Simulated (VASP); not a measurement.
Write the native input for VASP 6.6.1 that does the following.

- Task: single point
- Functional: PBE
- Dispersion: D3(BJ)
- Potentials or basis: VASP PAW PBE potentials, release 64 (Li_sv, F)
- Cutoff: 750 eV
- k mesh: 6 × 6 × 6
- Occupations: methfessel-paxton, width 0.01 eV
- Spin: no spin polarisation
- Dipole correction: no
- Further INCAR settings: ALGO = Normal; EDIFF = 1e-06; NBANDS = 24

The structure of LiF lies in POSCAR:

```
LiF
1.0
    0.0000000000      2.0140000000      2.0140000000
    2.0140000000      0.0000000000      2.0140000000
    6.0420000000      6.0420000000      0.0000000000
Li F
3 3
Direct
    0.0000000000      0.0000000000      0.0000000000
    0.0000000000      0.0000000000      0.3333333333
    0.0000000000      0.0000000000      0.6666666667
    0.5000000000      0.5000000000      0.1666666667
    0.5000000000      0.5000000000      0.5000000000
    0.5000000000      0.5000000000      0.8333333333
```

One way to write it, as run:

INCAR

```
PREC = Accurate
ENCUT = 750
EDIFF = 1E-6
ISMEAR = 1
SIGMA = 0.01
LREAL = False
LASPH = True
NELM = 120
ALGO = Normal
ISIF = 2
LWAVE = False
LCHARG = False
GGA = PE
IVDW = 12
NBANDS = 24
GGA_COMPAT = False
```

KPOINTS

```
Automatic mesh
0
Gamma
  6 6 6
```

Potentials or basis: VASP PAW PBE potentials, release 64 (Li_sv, F).

Run with:

```bash
$ cat potpaw_PBE.64/Li_sv/POTCAR potpaw_PBE.64/F/POTCAR > POTCAR
$ mpirun -np 1 vasp_std > vasp.out
```

It gave:

- Pressure: -2.2 GPa
- Band gap on the k mesh: 9.08 eV
- Dispersion energy per atom: -0.178 eV

Caveat: the k points lie up to 0.42 Å⁻¹ apart; three body term missing.

Run time: 93 s on 1 thread of Intel(R) Xeon(R) Processor (Emerald Rapids), with other jobs on the host, peak memory 0.26 GiB.
